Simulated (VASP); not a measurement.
# TaH4 in VASP: a series of runs

TaH4 is run at these levels: PBE; tasks: single point.

Program: VASP 6.6.1. These are calculated values, not measurements. Logs are shortened: lines on timing, memory, paths and dates and some standing lists are left out, and cuts for length are marked.

## Step 1: The cell of the first run

The structure is monoclinic, space group C2/m (No. 12). The conventional cell has a = 4.816 Å, b = 2.899 Å, c = 8.685 Å, α = 90.00°, β = 100.36°, γ = 90.00°. Ta (site symmetry 2/m) has 6 H at 2.02 to 2.03 Å within 2.7 Å. Within 1.0 Å of H (site symmetry m) lie 1 H at 0.75 Å. Within 2.7 Å of H (site symmetry m) lie 3 Ta at 2.02 to 2.03 Å.

## Step 2: Single point, PBE

INCAR

```
  PREC = Accurate
  ENCUT = 500
  EDIFF = 1E-6
  ISMEAR = 0
  SIGMA = 0.1
  LREAL = F
  LASPH = T
  NELM = 120
  ALGO = Normal
  ISIF = 2
  LWAVE = F
  LCHARG = F
  GGA = PE
  NBANDS = 16
  GGA_COMPAT = F
```

KPOINTS

```
Automatic mesh
0
Gamma
  8 8 2
```

POSCAR

```
TaH4
1.0
    2.4081159134     -1.4492634464      0.0000000000
    2.4081159134      1.4492634464      0.0000000000
   -1.5616258635      0.0000000000      8.5439453979
Ta H
1 4
Direct
    0.5000000000      0.5000000000      0.0000000000
    0.9619175585      0.9619175585      0.5338708543
    0.7925844798      0.7925844798      0.8605608072
    0.2074155202      0.2074155202      0.1394391928
    0.0380824415      0.0380824415      0.4661291457
```

Potentials or basis: VASP PAW PBE potentials, release 64 (Ta_pv, H).

On the command line:

```bash
cat potpaw_PBE.64/Ta_pv/POTCAR potpaw_PBE.64/H/POTCAR > POTCAR
mpirun -np 1 vasp_std > vasp.out
```

OUTCAR:

```text
PREC = Accurate
   ENCUT = 500
   EDIFF = 1E-6
   ISMEAR = 0
   LREAL = F
   LASPH = T
   NELM = 120
   ISIF = 2
   GGA = PE

 ion  position               nearest neighbor table
   1  0.500  0.500  0.000-   3 2.02   4 2.02   4 2.03   4 2.03   3 2.03   3 2.03
   2  0.962  0.962  0.534-   5 0.75
   3  0.793  0.793  0.861-   1 2.02   1 2.03   1 2.03
   4  0.207  0.207  0.139-   1 2.02   1 2.03   1 2.03
   5  0.038  0.038  0.466-   2 0.75

  LATTYP: Found a base centered monoclinic cell.
 ALAT       =     4.8162318268
 B/A-ratio  =     0.6018246208
 C/A-ratio  =     1.8033780266
 COS(beta)  =    -0.1797971636

  Lattice vectors:

 A1 = (   2.4081159134,  -1.4492634464,   0.0000000000)
 A2 = (   2.4081159134,   1.4492634464,   0.0000000000)
 A3 = (  -1.5616258635,   0.0000000000,   8.5439453979)

Analysis of symmetry for initial positions (statically):
=====================================================================
 Subroutine PRICEL returns:
 Original cell was already a primitive cell.

 Routine SETGRP: Setting up the symmetry group for a
 base centered monoclinic supercell.

 Subroutine GETGRP returns: Found  4 space group operations
 (whereof  4 operations were pure point group operations)
 out of a pool of  4 trial point group operations.

The static configuration has the point symmetry C_2h.

Analysis of symmetry for dynamics (positions and initial velocities):
=====================================================================
 Subroutine PRICEL returns:
 Original cell was already a primitive cell.

 Routine SETGRP: Setting up the symmetry group for a
 base centered monoclinic supercell.

 Subroutine GETGRP returns: Found  4 space group operations
 (whereof  4 operations were pure point group operations)
 out of a pool of  4 trial point group operations.

The dynamic configuration has the point symmetry C_2h.

 Subroutine INISYM returns: Found  4 space group operations
 (whereof  4 operations are pure point group operations),
 and found     1 'primitive' translations

----------------------------------------------------------------------------------------

                                     Primitive cell

  volume of cell :      59.6366

  direct lattice vectors                    reciprocal lattice vectors
     2.408115913 -1.449263446  0.000000000     0.207631201 -0.345002837  0.037949945
     2.408115913  1.449263446  0.000000000     0.207631201  0.345002837  0.037949945
    -1.561625863  0.000000000  8.543945398     0.000000000  0.000000000  0.117041946

  length of vectors
     2.810584777  2.810584777  8.685486647     0.404447613  0.404447613  0.117041946

  position of ions in fractional coordinates (direct lattice)
     0.500000000  0.500000000  0.000000000
     0.961917558  0.961917558  0.533870854
     0.792584480  0.792584480  0.860560807
     0.207415520  0.207415520  0.139439193
     0.038082442  0.038082442  0.466129146

  ion indices of the primitive-cell ions
   primitive index   ion index
                 1           1
                 2           2
                 3           3
                 4           4
                 5           5

----------------------------------------------------------------------------------------

 KPOINTS: Automatic mesh

Automatic generation of k-mesh.
 Grid dimensions read from file:
 generate k-points for:    8    8    2

 Generating k-lattice:

  Cartesian coordinates                     Fractional coordinates (reciprocal lattice)
     0.025953900 -0.043125355  0.004743743     0.125000000  0.000000000 -0.000000000
     0.025953900  0.043125355  0.004743743     0.000000000  0.125000000 -0.000000000
     0.000000000  0.000000000  0.058520973     0.000000000  0.000000000  0.500000000

  Length of vectors
     0.050555952  0.050555952  0.058520973

  Shift w.r.t. Gamma in fractional coordinates (k-lattice)
     0.000000000  0.000000000  0.000000000

 Subroutine IBZKPT returns following result:
 ===========================================

 Found     42 irreducible k-points:

 Following reciprocal coordinates:
            Coordinates               Weight
  0.000000  0.000000  0.000000      1.000000
  0.125000 -0.000000  0.000000      4.000000
  0.250000 -0.000000  0.000000      4.000000
  0.375000  0.000000  0.000000      4.000000
  0.500000 -0.000000  0.000000      2.000000
  0.125000  0.125000  0.000000      2.000000
[... 16 lines left out ...]
  0.125000 -0.000000  0.500000      4.000000
  0.250000 -0.000000  0.500000      4.000000
 [... further k-points ...]
   k-points           NKPTS =     42   k-points in BZ     NKDIM =     42   number of bands    NBANDS=     16
   number of dos      NEDOS =    301   number of ions     NIONS =      5
   total plane-waves  NPLWV =  25600
   dimension x,y,z NGX =    20 NGY =   20 NGZ =   64
   dimension x,y,z NGXF=    40 NGYF=   40 NGZF=  128
   ions per type =               1   4
   NGX,Y,Z   is equivalent  to a cutoff of  11.83, 11.83, 12.25 a.u.
   NGXF,Y,Z  is equivalent  to a cutoff of  23.66, 23.66, 24.50 a.u.
 SYSTEM =  unknown system
   PREC   = accura    normal or accurate (medium, high low for compatibility)
   ISTART =      0    job   : 0-new  1-cont  2-samecut
   ICHARG =      2    charge: 1-file 2-atom 10-const
   ISPIN  =      1    spin polarized calculation?
   LNONCOLLINEAR =      F non collinear calculations
   LSORBIT =      F    spin-orbit coupling
   LASPH  =      T    aspherical Exc in radial PAW
   ENCUT  =  500.0 eV  36.75 Ry    6.06 a.u.   5.12  5.12 15.84*2*pi/ulx,y,z
   NELM   =    120;   NELMIN=  2; NELMDL= -5     # of ELM steps
   EDIFF  = 0.1E-05   stopping-criterion for ELM
   LREAL  =      F    real-space projection
   EDIFFG = 0.1E-04   stopping-criterion for IOM
   NSW    =      0    number of steps for IOM
   IBRION =     -1    ionic relax: 0-MD 1-quasi-New 2-CG
   NFREE  =      0    steps in history (QN), initial steepest desc. (CG)
   ISIF   =      2    stress and relaxation
   ISYM   =      2    0-nonsym 1-usesym 2-fastsym
   POTIM  = 0.5000    time-step for ionic-motion
   TEBEG  =    0.0;   TEEND  =   0.0 temperature during run
   PSTRESS=    0.0 pullay stress
   NELECT =      15.0000    total number of electrons
   NUPDOWN=      -1.0000    fix difference up-down
   EMIN   =  10.00;   EMAX   =-10.00  energy-range for DOS
   EFERMI =   0.00;   METHOD = LEGACY
   ISMEAR =     0;   SIGMA  =   0.10  broadening in eV -4-tet -1-fermi 0-gaus
   EFERMI_NEDOS =   21; number of points for ismear=-14 and -15
   IALGO  =     38    algorithm
   IMIX   =      4    mixing-type and parameters
     AMIX     =   0.40;   BMIX     =  1.00
     AMIX_MAG =   1.60;   BMIX_MAG =  1.00
  volume/ion in A,a.u.               =      11.93        80.49
  Fermi-wavevector in a.u.,A,eV,Ry     =   1.033398  1.952839 14.529811  1.067911
  Thomas-Fermi vector in A             =   2.167642
   LORBIT       =      0    0 simple, 1 ext, 2 COOP (PROOUT), +10 PAW based schemes
   GGA     = PE    functional components
   LHFCALC =     F    Hartree Fock is set to
   AEXX    =    0.0000 exact exchange contribution
   IVDW    =     0    specifies the selected vdW correction
   LEPSILON=     F    determine dielectric tensor
   LRPA    =     F    only Hartree local field effects (RPA)
 non-spin polarized calculation
 Gauss-broadening in eV      SIGMA  =   0.10
  energy-cutoff  :      500.00
  volume of cell :       59.64
 maximum number of plane-waves:      1534
   NGX = 11   NGY = 11   NGZ = 31

 number of electron      14.9999997 magnetization

 Free energy of the ion-electron system (eV)
  ---------------------------------------------------
  ext. energy  EPLUGINS =         0.00000000
  ---------------------------------------------------
  free energy    TOTEN  =       -24.81195763 eV

  energy without entropy =      -24.80016244  energy(sigma->0) =      -24.80606004

 E-fermi :   0.1275     XC(G=0):  -7.8131

 val. band max:        0.1262895450   @ k =   0.1250   0.1250   0.0000
 cond. band min:       0.1322650524   @ k =  -0.2500   0.1250   0.5000
 fundamental gap:      0.0059755074
 Fermi energy:         0.1275377563

 k-point     1 :       0.0000    0.0000    0.0000
  band No.  band energies     occupation
      1     -34.9091      2.00000
      2     -33.8707      2.00000
      3     -33.7633      2.00000
      4      -9.1935      2.00000
      5      -7.0912      2.00000
      6      -4.9001      2.00000
[... 8 lines left out ...]
     15      11.0103      0.00000
     16      13.1203      0.00000

 k-point     2 :       0.1250   -0.0000    0.0000
  band No.  band energies     occupation
      1     -34.8798      2.00000
      2     -34.0413      2.00000
      3     -33.8253      2.00000
      4      -8.6401      2.00000
      5      -6.8688      2.00000
      6      -5.0782      2.00000
[... 8 lines left out ...]
     15      10.9293      0.00000
     16      13.0511      0.00000

 k-point     3 :       0.2500   -0.0000    0.0000
  band No.  band energies     occupation
      1     -34.8083      2.00000
      2     -34.4819      2.00000
      3     -33.9238      2.00000
      4      -7.3305      2.00000
      5      -6.2719      2.00000
      6      -5.4445      2.00000
[... 8 lines left out ...]
     15      10.4185      0.00000
     16      12.0423      0.00000

 k-point     4 :       0.3750    0.0000    0.0000
  band No.  band energies     occupation
      1     -34.9042      2.00000
      2     -34.7347      2.00000
      3     -34.0144      2.00000
      4      -6.6989      2.00000
      5      -5.6252      2.00000
      6      -4.7714      2.00000
[... 8 lines left out ...]
     15       8.8297      0.00000
     16      11.6311      0.00000

 k-point     5 :       0.5000   -0.0000    0.0000
  band No.  band energies     occupation
      1     -35.0719      2.00000
      2     -34.7047      2.00000
      3     -34.0511      2.00000
      4      -6.8000      2.00000
      5      -5.2922      2.00000
      6      -3.4395      2.00000
[... 8 lines left out ...]
     15       8.9028      0.00000
     16      10.6818      0.00000

 k-point     6 :       0.1250    0.1250    0.0000
  band No.  band energies     occupation
      1     -34.8757      2.00000
      2     -33.9742      2.00000
      3     -33.9228      2.00000
      4      -8.6051      2.00000
      5      -6.8450      2.00000
      6      -5.0592      2.00000
[... 8 lines left out ...]
     15      10.9950      0.00000
     16      12.8524      0.00000
[... 267 lines left out ...]
 k-point    21 :       0.5000    0.5000    0.0000
  band No.  band energies     occupation
      1     -35.0957      2.00000
      2     -34.6772      2.00000
      3     -34.2163      2.00000
      4      -6.8197      2.00000
      5      -5.0064      2.00000
      6      -3.3410      2.00000
[... 8 lines left out ...]
     15       9.6308      0.00000
     16      11.7931      0.00000

 k-point    22 :       0.0000    0.0000    0.5000
  band No.  band energies     occupation
      1     -34.9091      2.00000
      2     -33.8707      2.00000
      3     -33.7633      2.00000
      4      -9.1803      2.00000
      5      -7.1569      2.00000
      6      -4.7743      2.00000
[... 8 lines left out ...]
     15      11.1795      0.00000
     16      13.1469      0.00000

 k-point    23 :       0.1250   -0.0000    0.5000
  band No.  band energies     occupation
      1     -34.8798      2.00000
      2     -34.0413      2.00000
      3     -33.8253      2.00000
      4      -8.6230      2.00000
      5      -6.9415      2.00000
      6      -4.9739      2.00000
[... 8 lines left out ...]
     15      11.7128      0.00000
     16      12.4630      0.00000

 k-point    24 :       0.2500   -0.0000    0.5000
  band No.  band energies     occupation
      1     -34.8083      2.00000
      2     -34.4819      2.00000
      3     -33.9238      2.00000
      4      -7.2993      2.00000
      5      -6.3742      2.00000
      6      -5.3584      2.00000
[... 8 lines left out ...]
     15      10.6162      0.00000
     16      11.4211      0.00000

 [... further k-points ...]

------------------------ aborting loop because EDIFF is reached ----------------------------------------

  FORCE on cell =-STRESS in cart. coord.  units (eV):
  Direction    XX          YY          ZZ          XY          YZ          ZX
  --------------------------------------------------------------------------------------
  -------------------------------------------------------------------------------------
  Total        0.5470001      0.3283584     -0.3790648      0.0000000      0.0000000      0.0349940
  in kB       14.6955135      8.8215630    -10.1838235      0.0000000      0.0000000      0.9401378
  external PRESSURE =       4.4444177 kB  Pullay stress =       0.0000000 kB

 VOLUME and BASIS-vectors are now :
 -----------------------------------------------------------------------------
  energy-cutoff  :      500.00
  volume of cell :       59.64
      direct lattice vectors                 reciprocal lattice vectors
     2.408115913 -1.449263446  0.000000000     0.207631201 -0.345002837  0.037949945
     2.408115913  1.449263446  0.000000000     0.207631201  0.345002837  0.037949945
    -1.561625863  0.000000000  8.543945398     0.000000000  0.000000000  0.117041946

 POSITION                                       TOTAL-FORCE (eV/Angst)
 -----------------------------------------------------------------------------------
      2.40812      0.00000      0.00000        -0.000000      0.000000     -0.000000
      3.79911      0.00000      4.56136        -0.041086      0.000000      0.035165
      2.47340      0.00000      7.35258        -0.024416      0.000000      0.172291
      0.78121      0.00000      1.19136         0.024416      0.000000     -0.172291
     -0.54451      0.00000      3.98258         0.041086      0.000000     -0.035165
 -----------------------------------------------------------------------------------
    total drift:                                0.000000      0.000000     -0.000000

  FREE ENERGIE OF THE ION-ELECTRON SYSTEM (eV)
  ---------------------------------------------------
  free  energy   TOTEN  =       -24.8119576326 eV

  energy  without entropy=      -24.8001624413  energy(sigma->0) =      -24.80606004
```

It took 38 s on 1 thread of Intel Xeon (Emerald Rapids), shared host; peak memory 0.18 GiB.

What came out:

```
Free energy            : -24.8120 eV
Pressure               : 0.4 GPa
Largest force          : 0.174 eV/Å
Band gap on the k mesh : zero (an odd number of electrons rules out a gap without spin polarisation)
```

Forces on the atoms (eV/Å):
```
Ta   0.000  0.000  0.000
H   -0.041  0.000  0.035
H   -0.024  0.000  0.172
H    0.024  0.000 -0.172
H    0.041  0.000 -0.035
```

Caveat: the k points lie up to 0.37 Å⁻¹ apart, too coarse for converged energies and pressures of a metal; spin-orbit coupling is left out, which moves the levels of the heavy elements; an odd number of electrons without spin polarisation forces a metal; a magnetic or distorted state may lie lower.

(Continued in part 2 of 2.)

The gap in the log of VASP goes by the Fermi energy; the results here count the filled bands.